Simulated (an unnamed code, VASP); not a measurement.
## One calculation of GeI, two programs

```
Ge I
1.0
     0.00000    3.15396    3.15396
     3.15396    0.00000    3.15396
     3.15396    3.15396    0.00000
Ge I
1 1
Direct
  0.00000 0.00000 0.00000
  0.50000 0.50000 0.50000
```

Alike in both runs: functional PBE; k mesh 16 × 16 × 16; occupations gaussian, width 0.1 eV; no spin polarisation.

The unnamed code relaxed the structure, and its values are those at the end. VASP's run is a single point on that final structure, the one shown.

|  | VASP | unnamed code |
| --- | --- | --- |
| version | VASP 6.6.1 | unnamed code |
| potentials or method | VASP PAW PBE potentials, release 64 (Ge_d, I) | scalar-relativistic, plane waves, PAW |
| plane-wave cutoff (eV) | 520 | 420 |
| valence electrons in the cell | 21 | 31 |

|  | VASP | unnamed code | unnamed code less VASP |
| --- | --- | --- | --- |
| gap on the k mesh at the Fermi level (eV) | none | none | - |
| pressure (GPa) | -0.1 | 0.0 | +0.06 |

A gap of «none» marks a metal or a gap that the smearing closes. VASP's potentials hold 21 valence electrons a cell and the unnamed code's 31, so a difference there can come from the potentials and not from the codes.

Spin-orbit coupling is off throughout.

Time and hardware:

|  | unnamed code | VASP |
| --- | --- | --- |
| wall time | 22 s | not given |
| run on | 1 thread | 1 core |
| processor | Intel Xeon 6975P-C (Granite Rapids) | Intel Xeon 8259CL |
| launch command | `dft run input.yaml --threads 1 --pin off --max-ram 2560MiB --backend cpu --events-out ev --progress --plain --runs-dir out` | `mpirun -np 1 vasp_std > vasp.out` |

Each time is that of a single run on a shared host, so it is rough. The unnamed code's time covers its whole relaxation, of 4 steps. The unnamed code was a development build. These times show the scale of the cost.
